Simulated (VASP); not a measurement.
Set up this calculation in VASP 6.6.1, as the native input.

```
Task                   : relaxation of cell and atoms
Functional             : LDA
Potentials or basis    : VASP PAW LDA potentials, release 64 (K_sv)
Cutoff                 : 500 eV
k mesh                 : 9 × 9 × 9
Occupations            : fermi-dirac, width 0.1 eV
Spin                   : no spin polarisation
Dipole correction      : no
Further INCAR settings : ALGO = Normal; EDIFF = 1e-07; IBRION = 2; EDIFFG = -0.01; NSW = 80; ISIF = 3
```

The structure of K lies in POSCAR:

```
K
1.0
   -2.6125000000      2.6125000000      2.6125000000
    2.6125000000     -2.6125000000      2.6125000000
    2.6125000000      2.6125000000     -2.6125000000
K
1
Direct
    0.0000000000      0.0000000000      0.0000000000
```

These files were run (other wordings do the same):

INCAR

```
PREC     = Accurate       # precision mode
ENCUT    = 500            # plane-wave cutoff, eV
EDIFF    = 1E-7           # SCF threshold, eV
ISMEAR   = -1             # smearing method
SIGMA    = 0.1            # smearing width, eV
LREAL    = False          # projectors in reciprocal space
LASPH    = True           # aspherical terms in the spheres
NELM     = 120            # most SCF steps
ALGO     = Normal         # electronic algorithm
ISIF     = 3              # what is computed and relaxed
LWAVE    = False          # write WAVECAR
LCHARG   = False          # write CHGCAR
IBRION   = 2              # ionic algorithm
NSW      = 80             # ionic steps
EDIFFG   = -0.01          # ionic threshold
GGA_COMPAT= False        
NELMIN   = 4
```

KPOINTS

```
Automatic mesh
0
Gamma
  9 9 9
```

Potentials or basis: VASP PAW LDA potentials, release 64 (K_sv).

Launch:

```console
$ cat potpaw_LDA.64/K_sv/POTCAR > POTCAR
$ mpirun -np 1 vasp_std > vasp.out
```

Results of the run:

```
Relaxed volume                        : 64.22 Å³/atom
Relaxed cell                          : a = 4.370 Å, b = 4.370 Å, c = 4.370 Å, α = 109.47°, β = 109.47°, γ = 109.47°
Space group after relaxing (to 0.1 Å) : Im-3m (No. 229)
Energy gained by relaxing             : 10.0 meV/atom
Ionic steps                           : 3
Pressure after relaxing               : 0.0 GPa
Band gap on the k mesh                : zero (an odd number of electrons rules out a gap without spin polarisation)
```

Run time: 34 s on 1 thread of Intel(R) Xeon(R) Processor (Emerald Rapids), on a shared host, peak memory 0.18 GiB.
